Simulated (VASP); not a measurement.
The system is Pd2PtS3.

```
Pd Pt S
1.0
    -2.94205    2.94205    3.96628
     2.94205   -2.94205    3.96628
     2.94205    2.94205   -3.96628
Pd Pt S
2 1 3
Direct
  0.75000 0.25000 0.50000
  0.25000 0.75000 0.50000
  0.50000 0.50000 0.00000
  0.50000 0.00000 0.50000
  0.00000 0.50000 0.50000
  0.00000 0.00000 0.00000
```

The cell was generated, and may not be a known phase.

- Program: VASP 6.6.1
- Task: relaxation of cell and atoms
- Functional: PBE
- Potentials or basis: VASP PAW PBE potentials, release 64 (Pd, Pt, S)
- Cutoff: 600 eV
- k mesh: 4 × 4 × 4
- Occupations: gaussian, width 0.1 eV
- Spin: no spin polarisation

At the start: pressure 7.7 GPa; volume 22.89 Å³/atom.

Q: How do energy, volume and symmetry change on relaxing?

A: Over 8 steps the energy falls by 939.9 meV/atom and the volume is 17.76 Å³/atom (-22.4 %); space group I4/mmm (No. 139, to 0.1 Å) before and after.

The path:
```
step  energy change (eV)  largest force (eV/Å)  pressure (GPa)  volume (Å³)
   1              0.0000                0.0000            7.66       137.32
   2             -2.4770                0.0000          -15.04       152.75
   3             -2.9157                0.0000          -12.59       147.15
   4             -5.3792                0.0000           -7.40       116.64
   5             -5.5752                0.0000           -2.93       109.49
   6             -5.5770                0.0000           -2.31       108.74
   7             -5.6350                0.0000            0.56       105.99
   8             -5.6395                0.0000           -0.12       106.54
```

Final structure:
```xyz
6
Lattice="-2.3999 2.3999 4.6245 2.3999 -2.3999 4.6245 2.3999 2.3999 -4.6245" Properties=species:S:1:pos:R:3 pbc="T T T"
Pd    0.0000    2.3999    2.3122
Pd    2.3999    0.0000    2.3122
Pt    0.0000    0.0000    4.6245
S     2.3999    0.0000    4.6245
S     2.3999    0.0000    0.0000
S     2.3999   -2.3999    4.6245
```

Caveat: the volume moved by over 15 % at a fixed basis, so the end points are rough.

Time and hardware: the PBE cell relaxation behind this (6 atoms in its input) took 3.8 min of wall time on one MPI rank of Intel Xeon 6975P-C (Granite Rapids). Command: `mpirun -np 1 vasp_std > vasp.out`. The host was shared, so the time is rough.
